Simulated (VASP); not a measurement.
A run of VASP 6.6.1 is set up as follows.

POSCAR

```
SiC3
1.0
    0.0000000000     -2.0079291093     -2.0079291093
    1.9801792790      4.0204558992     -2.0125267899
    4.1296782530     -2.0674341280      2.0674341280
C Si
6 2
Direct
    0.7447456542      0.4894913084      0.2598321364
    0.4883870044     -0.0232259912      0.4649527439
    0.2628021413      0.5256042826      0.7453507454
    0.7996978587      0.5993957174      0.9421492546
    0.5741129956      0.1482259912      0.2225472561
    0.3177543458      0.6355086916      0.4276678636
   -0.0023977877     -0.0047955754      0.0330725911
    0.0648977877      0.1297955754      0.6544274089
```

The input INCAR.step1:

```
SYSTEM = SiC3
PREC = Accurate ; ENCUT = 660
ISMEAR = 0 ; SIGMA = 0.1
LREAL = .FALSE. ; LASPH = .TRUE.
NELM = 120 ; NBANDS = 26
GGA = PE ; ALGO = Normal
EDIFF = 1E-5 ; LWAVE = .TRUE.
LCHARG = .FALSE. ; GGA_COMPAT = .FALSE.
```

The input INCAR.step2:

```
SYSTEM = SiC3
PREC = Accurate ; ENCUT = 660
EDIFF = 1E-6 ; ISMEAR = 0
SIGMA = 0.1 ; LREAL = .FALSE.
LASPH = .TRUE. ; NELM = 120
ALGO = Normal ; ISIF = 2
LWAVE = .FALSE. ; LCHARG = .FALSE.
METAGGA = R2SCAN ; LMIXTAU = .TRUE.
NBANDS = 26 ; ISTART = 1
GGA_COMPAT = .FALSE.
```

File KPOINTS:

```
Automatic mesh
0
G
  8 8 4
  0 0 0
```

Potentials or basis: VASP PAW PBE potentials, release 64 (C, Si).

The run is started by

```sh
$ cat potpaw_PBE.64/C/POTCAR potpaw_PBE.64/Si/POTCAR > POTCAR
$ cp INCAR.step1 INCAR
$ mpirun -np 1 vasp_std > vasp.out
$ cp INCAR.step2 INCAR
$ mpirun -np 1 vasp_std > vasp.out
```

(1) Predict the band gap on the k mesh.

(2) What does it give for the largest force?

(3) What does it give for the pressure?

Results:

(1) 0.89 eV (least direct gap 1.92 eV).

(2) 0.040 eV/Å.

(3) -0.6 GPa.

Caveat: the PAW data sets were made with another functional, which shifts forces and pressure a little.

The r2SCAN single point behind this (8 atoms in its input) needed 9.8 min of wall time on one MPI rank of virtual AMD Turin. The host was shared, so the time is rough.
